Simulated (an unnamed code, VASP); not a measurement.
# Two plane-wave programs on N

INCAR

```
SYSTEM = N
ALGO = Normal
EDIFF = 1E-7
ENCUT = 520
GGA = PS
ISIF = 2
ISMEAR = 0
LASPH = .TRUE.
LCHARG = .FALSE.
LREAL = .FALSE.
LWAVE = .FALSE.
NBANDS = 30
NELM = 80
PREC = Accurate
SIGMA = 0.05
```

Contents of KPOINTS:

```
k-points
0
G
  6 6 2
  0 0 0
```

The input POSCAR:

```
N
1.0
   -4.6258169325      0.0000000000      0.0000000000
   -2.3129084662     -4.0060749768      0.0000000000
   -0.5782271166      1.0015187442     17.2224973438
N
8
Direct
    0.1472448658      0.5194218009      0.7443538701
    0.2490194304      0.4176472363      0.3372556119
    0.1632108249      0.5034558418      0.6804900338
    0.2649853894      0.4016812772      0.2733917756
    0.6332400460      0.7000932873      0.1337064827
    0.5314654814      0.8018678519      0.5408047410
    0.6492060051      0.6841273283      0.0698426464
    0.5474314405      0.7859018928      0.4769409047
```

Input for the unnamed code:

```yaml
crystal:
  lattice:
    - [-4.6258169325, 0.0, 0.0]
    - [-2.3129084662, -4.0060749768, 0.0]
    - [-0.5782271166, 1.0015187442, 17.2224973438]
  atoms:
    - { symbol: "N", position: [0.1472448658, 0.5194218009, 0.7443538701] }
    - { symbol: "N", position: [0.2490194304, 0.4176472363, 0.3372556119] }
    - { symbol: "N", position: [0.1632108249, 0.5034558418, 0.6804900338] }
    - { symbol: "N", position: [0.2649853894, 0.4016812772, 0.2733917756] }
    - { symbol: "N", position: [0.633240046, 0.7000932873, 0.1337064827] }
    - { symbol: "N", position: [0.5314654814, 0.8018678519, 0.540804741] }
    - { symbol: "N", position: [0.6492060051, 0.6841273283, 0.0698426464] }
    - { symbol: "N", position: [0.5474314405, 0.7859018928, 0.4769409047] }
basis:
  ecutwfc: 520.0
kpoints:
  mp_grid: { grid: [6, 6, 2] }
hamiltonian:
  xc: pbesol
scf:
  occupations: { method: gaussian, width: 0.05 }
output:
  forces: true
  stress: true
  eigenvalues: true
```

Alike in both runs: task single point; functional PBEsol; k mesh 6 × 6 × 2; occupations gaussian, width 0.05 eV; no spin polarisation.

|  | VASP | unnamed code |
| --- | --- | --- |
| version | VASP 6.6.1 | unnamed code |
| potentials or method | VASP PAW PBE potentials, release 64 (N) | scalar-relativistic, plane waves, PAW |
| plane-wave cutoff (eV) | 520 | 520 |
| valence electrons in the cell | 40 | 40 |

The unnamed code gave:

```
gap on the k mesh at the Fermi level (eV)                     : 7.51
least direct gap on the mesh (eV)                             : 7.71
pressure (GPa)                                                : 0.0
traceless stress, the component that is largest in VASP (GPa) : 0.00
rms of the force components (eV/Å)                            : 0.005
```

Estimate VASP's values.

gap on the k mesh at the Fermi level (eV): 7.46; least direct gap on the mesh (eV): 7.67; pressure (GPa): 1.3; traceless stress, the component that is largest in VASP (GPa): 2.72; rms of the force components (eV/Å): 1.090.

VASP's potentials were made for PBE, not for PBEsol. Atom by atom the forces differ by 1.086 eV/Å (rms over components). With one functional, cell and mesh, what is left measures potentials, basis and numerics.

Noted on VASP's run: the standard files for N, O and F lose accuracy on very short bonds.

Cost of the runs:

|  | unnamed code | VASP |
| --- | --- | --- |
| wall time | 9.7 s | not given |
| run on | 2 threads | 1 core |
| processor | Intel Xeon Platinum 8375C (Ice Lake) | Intel Xeon 8259CL |
| launch command | `dft run input.yaml --threads 2 --pin off --max-ram 4096MiB --backend cpu --events-out ev --progress --plain --runs-dir out` | `mpirun -np 1 vasp_std > vasp.out` |

Each run was timed once on a host shared with other jobs, which can slow it. A time includes anything else that the run computed. The unnamed code was a development build.
